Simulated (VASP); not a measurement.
A run of VASP 6.6.1 is set up as follows.

Contents of INCAR:

```
  PREC = Accurate
  ENCUT = 600
  EDIFF = 1E-6
  ISMEAR = 0
  SIGMA = 0.15
  LREAL = False
  LASPH = True
  NELM = 120
  ALGO = Normal
  ISIF = 2
  LWAVE = False
  LCHARG = False
  GGA = PE
  NBANDS = 33
  GGA_COMPAT = False
```

KPOINTS

```
regular mesh
0
Gamma
  3 3 3
```

Contents of POSCAR:

```
PtF2
1.0
    4.8543033259      0.0000000000      0.0000000000
    0.0000000000      4.8543033259      0.0000000000
    0.0000000000      0.0000000000      4.8543033259
Pt F
2 4
Direct
    0.5000000000      0.5000000000      0.5000000000
    0.0000000000      0.0000000000      0.0000000000
    0.2500004276      0.2500004276      0.2500004276
    0.7499995724      0.7499995724      0.2500004276
    0.7499995724      0.2500004276      0.7499995724
    0.2500004276      0.7499995724      0.7499995724
```

Potentials or basis: VASP PAW PBE potentials, release 64 (Pt, F).

Run with:

```sh
$ cat potpaw_PBE.64/Pt/POTCAR potpaw_PBE.64/F/POTCAR > POTCAR
$ mpirun -np 1 vasp_std > vasp.out
```

(1) What does it give for the band gap on the k mesh?

(2) Predict the pressure.

Results:

(1) zero (bands 24 and 25 overlap by 0.08 eV).

(2) 0.6 GPa.

Caveat: the k points lie up to 0.43 Å⁻¹ apart; spin-orbit coupling is left out, which moves the levels of the heavy elements.

The PBE single point behind this (6 atoms in its input) took 17 s of wall time on one MPI rank of Intel Xeon Platinum 8375C (Ice Lake). The host was shared with other jobs, which can slow a run.
